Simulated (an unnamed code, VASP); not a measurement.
EuO: VASP beside the unnamed code

```
Eu O
1.0
     0.00000    2.54055    2.54055
     2.54055    0.00000    2.54055
     2.54055    2.54055    0.00000
Eu O
1 1
Cartesian
  0.0000 0.0000 0.0000
  2.5405 2.5405 2.5405
```

Alike in both runs: task single point; functional r2SCAN; k mesh 12 × 12 × 12; occupations gaussian, width 0.05 eV; collinear spin.

|  | VASP | unnamed code |
| --- | --- | --- |
| version | VASP 6.6.1 | unnamed code |
| potentials or method | VASP PAW PBE potentials, release 64 (Eu, O) | scalar-relativistic, plane waves, PAW |
| plane-wave cutoff (eV) | 800 | 500 |
| valence electrons in the cell | 23 | 23 |

The unnamed code gave:

| Property | Result |
| --- | --- |
| gap on the k mesh at the Fermi level (eV) | none |
| pressure (GPa) | -2.0 |
| net moment per atom (μB) | 3.49 |
| size of the moment on the site where the two differ most (μB) | 6.67 |

**Question.** Estimate VASP's values.

**Answer.** gap on the k mesh at the Fermi level (eV): none; pressure (GPa): -2.2; net moment per atom (μB): 3.49; size of the moment on the site where the two differ most (μB): 6.54.

VASP's potentials were made for PBE, not for r2SCAN. Site moments also hang on the region over which each program counts them. A gap of «none» marks a metal or a gap that the smearing closes. The unnamed code's warnings: given moment on shells, stability check not made.

Spin-orbit coupling is off throughout.

Time and hardware:

- unnamed code: 16 s of wall time on 2 threads of an Intel Xeon at 2.7 GHz, started by `dft run input.yaml --threads 2 --pin off --max-ram 5120MiB --backend cpu --events-out ev --progress --plain --runs-dir out`.

Each time is that of a single run on a host shared with other jobs, which can slow it. A time includes anything else that the run computed. The unnamed code was a development build.
